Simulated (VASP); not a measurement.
A run of VASP 6.6.1 is set up as follows.

INCAR

```
SYSTEM = Mg7MnS8
PREC = Accurate ; ENCUT = 400
EDIFF = 1E-6 ; ISMEAR = 1
SIGMA = 0.05 ; LREAL = Auto
LASPH = .TRUE. ; NELM = 120
ALGO = Normal ; ISIF = 2
LWAVE = .FALSE. ; LCHARG = .FALSE.
GGA = PS ; NELECT = 74.0
NBANDS = 52 ; GGA_COMPAT = .FALSE.
ISYM = -1
```

The input KPOINTS:

```
explicit points
4
Reciprocal
  0.25000000   0.25000000   0.25000000 2
  0.25000000   0.25000000   0.75000000 2
  0.25000000   0.75000000   0.25000000 2
  0.25000000   0.75000000   0.75000000 2
```

The input POSCAR:

```
Mg7MnS8
1.0
    0.0000000000      5.1819800000      5.1819800000
    5.1819800000      0.0000000000      5.1819800000
    5.1819800000      5.1819800000      0.0000000000
S Mg Mn
8 7 1
Direct
    0.7569500000      0.2592630000      0.2466750000
    0.2662030000      0.7248400000      0.7638660000
    0.2576270000      0.7550540000      0.2653210000
    0.7613850000      0.2468340000      0.7661990000
    0.2242420000      0.2498860000      0.7707400000
    0.7499900000      0.7253560000      0.2652780000
    0.2687160000      0.2463440000      0.2481480000
    0.7585230000      0.7655640000      0.7390850000
    0.0054420000      0.9888740000      0.0108520000
    0.9812300000      0.9692220000      0.5243320000
    0.5073720000      0.4918030000      0.0015470000
    0.0220330000      0.5096760000      0.9965080000
    0.5112690000      0.0048190000      0.4835920000
    0.5018160000      0.9964110000      0.9847210000
    0.9963100000      0.4827150000      0.5107340000
    0.5084480000      0.4795360000      0.4857750000
```

Potentials or basis: VASP PAW PBE potentials, release 64 (S, Mg, Mn_pv).

Command:

```console
$ cat potpaw_PBE.64/S/POTCAR potpaw_PBE.64/Mg/POTCAR potpaw_PBE.64/Mn_pv/POTCAR > POTCAR
$ mpirun -np 1 vasp_std > vasp.out
```

Predict the largest force.

2.556 eV/Å.

Forces in eV/Å, atoms in the order of the input:
```
S    1.094  0.173 -0.125
S   -0.750 -0.611  0.947
S   -0.803  0.977 -0.395
S   -0.675 -1.163 -0.616
S   -0.652  0.235  1.597
S    0.110 -0.242 -0.763
S    0.113 -0.026 -0.445
S   -0.127 -0.039 -2.276
Mg  -0.331 -0.026 -0.245
Mg   0.451  0.332  2.494
Mg   0.224  0.016  0.063
Mg  -0.081  0.069 -0.709
Mg   0.172  0.037 -0.451
Mg   0.629  0.269  0.259
Mg  -0.196 -0.050  0.421
Mn   0.822  0.049  0.245
```

Caveat: the cell carries a net charge on a neutralising background, which shifts energy and pressure; the cell is charged against a uniform background, so pressure and absolute levels hang on convention; the PAW data sets were made with another functional, which shifts forces and pressure a little; the run has no spin polarisation; semilocal functionals often make such compounds metallic where correlation or magnetic order opens a gap, which also shifts bond lengths. Spin polarisation is off, so any magnetic state and its effect on volume and gap are missing.

Cost: the PBEsol single point behind this (16 atoms in its input) took 2.2 min on one MPI rank of Intel Xeon 6975P-C (Granite Rapids). The host was shared, so the time is rough.
